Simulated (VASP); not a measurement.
Here is a VASP 6.6.1 calculation.

Contents of INCAR:

```
ALGO = Normal ; EDIFF = 1E-6
ENCUT = 600 ; GGA = PS
GGA_COMPAT = F ; ISIF = 2
ISMEAR = 0 ; LASPH = T
LCHARG = T ; LELF = T
LREAL = F ; LVHAR = T
LWAVE = F ; NBANDS = 15
NELM = 120 ; PREC = Accurate
SIGMA = 0.05
```

Contents of KPOINTS:

```
k-points
0
Gamma
  8 8 8
```

POSCAR

```
ZrC
1.0
    0.0000000000      2.3261198852      2.3261198852
    2.3261198852      0.0000000000      2.3261198852
    2.3261198852      2.3261198852      0.0000000000
Zr C
1 1
Direct
    0.5000000000      0.5000000000      0.5000000000
    0.0000000000      0.0000000000      0.0000000000
```

Potentials or basis: VASP PAW PBE potentials, release 64 (Zr_sv, C).

The run is started by

```bash
$ cat potpaw_PBE.64/Zr_sv/POTCAR potpaw_PBE.64/C/POTCAR > POTCAR
$ mpirun -np 1 vasp_std > vasp.out
```

(1) Estimate the band gap on the k mesh.

(2) Estimate the pressure.

Results:

(1) zero (bands 8 and 9 overlap by 1.34 eV).

(2) 2.9 GPa.

Caveat: the PAW data sets were made with another functional, which shifts forces and pressure a little.

Timing: the PBEsol single point behind this (2 atoms in its input) needed 19 s on one MPI rank of AMD EPYC (Zen 3). The host was shared with other jobs.
